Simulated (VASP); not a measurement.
# WS2 in VASP: notebook, part 2 of 2

VASP 6.6.1. Earlier steps stand in the parts before.

## Step 3: Single point, PBE

INCAR

```
ALGO = Normal
EDIFF = 1E-6
ENCUT = 520
GGA = PE
ISIF = 2
ISMEAR = 0
LASPH = True
LCHARG = False
LREAL = False
LWAVE = False
NBANDS = 35
NELM = 60
PREC = Accurate
SIGMA = 0.02
```

KPOINTS

```
k-points
0
Gamma
  12 12 2
```

POSCAR

```
WS2
1.0
    2.9965079790      0.0020006444      0.0000000000
   -1.4963831406      2.7941170597      0.0000000000
    0.0000000000      0.0000000000     15.0953438012
W S
2 4
Direct
    0.3356614321      0.6715241938      0.2500000000
    0.6643385679      0.3284758062      0.7500000000
    0.3347919434      0.6697600891      0.6441569861
    0.6652080566      0.3302399109      0.1441569861
    0.3347919434      0.6697600891      0.8558430139
    0.6652080566      0.3302399109      0.3558430139
```

Potentials or basis: VASP PAW PBE potentials, release 64 (W_sv, S).

Launch:

```console
> cat potpaw_PBE.64/W_sv/POTCAR potpaw_PBE.64/S/POTCAR > POTCAR
> mpirun -np 1 vasp_std > vasp.out
```

Wall time 7.3 min (1 thread of Intel Xeon Platinum 8259CL at 2.50GHz (Skylake/Cascade Lake), shared host); peak memory 0.61 GiB.

It converged, with:

```
Free energy            : -47.0355 eV
Pressure               : 4.7 GPa
Largest force          : 0.004 eV/Å
Band gap on the k mesh : 1.64 eV (least direct gap 2.12 eV)
```

Forces on the atoms (eV/Å):
```
W    0.001 -0.003  0.000
W   -0.001  0.003  0.000
S    0.000 -0.001 -0.004
S    0.000  0.001 -0.004
S    0.000 -0.001  0.004
S    0.000  0.001  0.004
```

Stress tensor (GPa, compression positive):
```
14.17 -0.10  0.00
-0.10 -0.11  0.00
 0.00  0.00 -0.03
```

Levels at points of the mesh, in eV from the valence-band top:
```
           k point  band 22  band 23  band 24  band 25  band 26  band 27  band 28  band 29  band 30  band 31
(0.00, 0.00, 0.00)    -1.72    -1.10    -1.10    -0.63    -0.23     2.64     2.65     2.78     2.78     3.29
(0.50, 0.00, 0.00)    -2.29    -1.38    -1.37    -0.92    -0.91     2.88     2.89     3.52     3.63     3.78
(0.00, 0.50, 0.00)    -2.62    -1.35    -1.34    -0.55    -0.54     3.11     3.11     3.36     3.41     4.12
(0.50, 0.50, 0.00)    -2.29    -1.40    -1.39    -0.91    -0.91     2.90     2.91     3.51     3.63     3.77
(0.00, 0.00, 0.50)    -1.74    -1.10    -1.10    -0.40    -0.40     2.65     2.65     2.78     2.78     3.29
(0.50, 0.00, 0.50)    -2.30    -1.38    -1.38    -0.92    -0.92     2.89     2.89     3.57     3.57     3.88
(0.00, 0.50, 0.50)    -2.62    -1.35    -1.35    -0.55    -0.55     3.11     3.11     3.38     3.38     4.24
(0.50, 0.50, 0.50)    -2.29    -1.39    -1.39    -0.91    -0.91     2.90     2.90     3.57     3.57     3.87
```

Caveat: the stress differs along the axes, from -0 to 14 GPa; spin-orbit coupling is left out, which moves the levels of the heavy elements; this functional lacks dispersion, which binds layers or chains, so the pressure and a relaxed spacing across them are unreliable.

## Step 4: Single point, PBE (uniaxial strain along a: -6.0 %)

INCAR

```
PREC = Accurate
ENCUT = 520
EDIFF = 1E-7
ISMEAR = 0
SIGMA = 0.02
LREAL = F
LASPH = T
NELM = 80
ALGO = Normal
ISIF = 2
LWAVE = F
LCHARG = F
GGA = PE
NBANDS = 35
```

KPOINTS

```
Automatic mesh
0
Gamma
  12 12 2
```

POSCAR

```
WS2
1.0
    2.9965086469      0.0000000000      0.0000000000
   -1.4982543235      2.8021046809      0.0000000000
    0.0000000000      0.0000000000     15.0943552708
W S
2 4
Direct
    0.3349100699      0.6699401835      0.2500000000
    0.6650899301      0.3300598165      0.7500000000
    0.3343223215      0.6687379007      0.6442489774
    0.6656776785      0.3312620993      0.1442489774
    0.3343223215      0.6687379007      0.8557510226
    0.6656776785      0.3312620993      0.3557510226
```

Potentials or basis: VASP PAW PBE potentials, release 64 (W_sv, S).

Launch:

```console
> cat potpaw_PBE.64/W_sv/POTCAR potpaw_PBE.64/S/POTCAR > POTCAR
> mpirun -np 1 vasp_std > vasp.out
```

OUTCAR:

```text
PREC = Accurate
   ENCUT = 520
   EDIFF = 1E-7
   ISMEAR = 0
   LREAL = F
   LASPH = T
   NELM = 80
   ISIF = 2
   GGA = PE

 ion  position               nearest neighbor table
   1  0.335  0.670  0.250-   4 2.39   6 2.39   4 2.39   6 2.39   4 2.45   6 2.45
   2  0.665  0.330  0.750-   3 2.39   5 2.39   3 2.39   5 2.39   3 2.45   5 2.45
   3  0.334  0.669  0.644-   2 2.39   2 2.39   2 2.45
   4  0.666  0.331  0.144-   1 2.39   1 2.39   1 2.45
   5  0.334  0.669  0.856-   2 2.39   2 2.39   2 2.45
   6  0.666  0.331  0.356-   1 2.39   1 2.39   1 2.45

  LATTYP: Found a base centered orthorhombic cell.
 ALAT       =     2.9965086469
 B/A-ratio  =     1.8702463507
 C/A-ratio  =     5.0373141043

  Lattice vectors:

 A1 = (   1.4982543235,  -2.8021046809,   0.0000000000)
 A2 = (   1.4982543234,   2.8021046809,   0.0000000000)
 A3 = (   0.0000000000,   0.0000000000,  15.0943552708)

Analysis of symmetry for initial positions (statically):
=====================================================================
 Subroutine PRICEL returns:
 Original cell was already a primitive cell.

 Routine SETGRP: Setting up the symmetry group for a
 base centered orthorhombic supercell.
[... 175 lines left out ...]

  energy without entropy =      -47.03372464  energy(sigma->0) =      -47.03372464

 E-fermi :   5.1549     XC(G=0):  -9.6175

 val. band max:        4.8971859282   @ k =   0.3333   0.3333   0.0000
 cond. band min:       6.5569940642   @ k =  -0.3333   0.1667   0.0000
 fundamental gap:      1.6598081360
 Fermi energy:         5.1549076857

 k-point     1 :       0.0000    0.0000    0.0000
  band No.  band energies     occupation
      1     -69.0930      2.00000
      2     -69.0930      2.00000
      3     -33.3861      2.00000
      4     -33.3861      2.00000
      5     -33.2258      2.00000
      6     -33.2258      2.00000
[... 901 lines left out ...]
     34       9.2077      0.00000
     35      10.6720      0.00000

 [... further k-points ...]
[... 5 lines left out ...]
  --------------------------------------------------------------------------------------
  -------------------------------------------------------------------------------------
  Total       11.2212885     -0.5242411      0.0158330      0.0057967      0.0000000      0.0000000
  in kB      141.8531062     -6.6271557      0.2001514      0.0732781      0.0000000      0.0000000
  external PRESSURE =      45.1420340 kB  Pullay stress =       0.0000000 kB

 VOLUME and BASIS-vectors are now :
 -----------------------------------------------------------------------------
  energy-cutoff  :      520.00
  volume of cell :      126.74
      direct lattice vectors                 reciprocal lattice vectors
     2.996508647  0.000000000  0.000000000     0.333721713  0.178437302  0.000000000
    -1.498254324  2.802104681  0.000000000     0.000000000  0.356874605  0.000000000
     0.000000000  0.000000000 15.094355271     0.000000000  0.000000000  0.066249931

 POSITION                                       TOTAL-FORCE (eV/Angst)
 -----------------------------------------------------------------------------------
     -0.00018      1.87724      3.77359         0.007252      0.159440      0.000000
      1.49843      0.92486     11.32077        -0.007252     -0.159440     -0.000000
     -0.00014      1.87387      9.72452         0.003627      0.079734     -0.011820
      1.49839      0.92823      2.17735        -0.003627     -0.079734     -0.011820
     -0.00014      1.87387     12.91701         0.003627      0.079734      0.011820
      1.49839      0.92823      5.36983        -0.003627     -0.079734      0.011820
 -----------------------------------------------------------------------------------
    total drift:                                0.000000      0.000000     -0.000000

  FREE ENERGIE OF THE ION-ELECTRON SYSTEM (eV)
  ---------------------------------------------------
  free  energy   TOTEN  =       -47.0337246433 eV

  energy  without entropy=      -47.0337246433  energy(sigma->0) =      -47.03372464
```

It took 8 min on 1 thread of Intel Xeon Platinum 8259CL at 2.50GHz (Skylake/Cascade Lake), shared host; peak memory 0.61 GiB.

Results:

| Property | Result |
| --- | --- |
| Free energy | -47.0337 eV |
| Pressure | 4.5 GPa |
| Largest force | 0.160 eV/Å |
| Band gap on the k mesh | 1.66 eV (least direct gap 2.10 eV) |

Forces on the atoms (eV/Å):
```
W    0.007  0.159  0.000
W   -0.007 -0.159  0.000
S    0.004  0.080 -0.012
S   -0.004 -0.080 -0.012
S    0.004  0.080  0.012
S   -0.004 -0.080  0.012
```

Stress tensor (GPa, compression positive):
```
14.19  0.01  0.00
 0.01 -0.66  0.00
 0.00  0.00  0.02
```

Caveat: the cell differs from its parent crystal (uniaxial strain along a: -6.0 %); the stress differs along the axes, from -1 to 14 GPa; spin-orbit coupling is left out, which moves the levels of the heavy elements.
